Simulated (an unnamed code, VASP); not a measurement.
## TePd in VASP and in the unnamed code

```
CELL_PARAMETERS angstrom
0.00000 3.02540 3.02540
3.02540 0.00000 3.02540
3.02540 3.02540 0.00000
ATOMIC_POSITIONS crystal
Pd 0.00000 0.00000 0.00000
Te 0.25000 0.25000 0.25000
```

Alike in both runs: functional PBE; k mesh 11 × 11 × 11; occupations fermi-dirac, width 0.08 eV; no spin polarisation.

The unnamed code relaxed the structure, and its values are those at the end. VASP's run is a single point on that final structure, the one shown.

|  | VASP | unnamed code |
| --- | --- | --- |
| version | VASP 6.6.1 | unnamed code |
| potentials or method | VASP PAW PBE potentials, release 64 (Pd, Te) | PAW with the unnamed code's default frozen-core files, scalar-relativistic |
| plane-wave cutoff (eV) | 500 | 420 |
| valence electrons in the cell | 16 | 34 |

|  | VASP | unnamed code | unnamed code less VASP |
| --- | --- | --- | --- |
| pressure (GPa) | -0.2 | 0.0 | +0.13 |

The functional is the same, so the differences come from potentials, cutoffs and numerics. VASP's potentials hold 16 valence electrons a cell and the unnamed code's 34, so a difference there can come from the potentials and not from the codes.

Spin-orbit coupling is off throughout.

Cost of the runs:

- unnamed code: 50 s of wall time on 1 thread of an Intel Xeon Platinum 8488C (Sapphire Rapids), started by `dft run input.yaml --threads 1 --pin off --max-ram 2048MiB --backend cpu --events-out ev --progress --plain --runs-dir out`.

Each time is that of a single run on a shared host, so it is rough. The unnamed code's time covers its whole relaxation, of 5 steps. The unnamed code was a development build. These times show the scale of the cost.
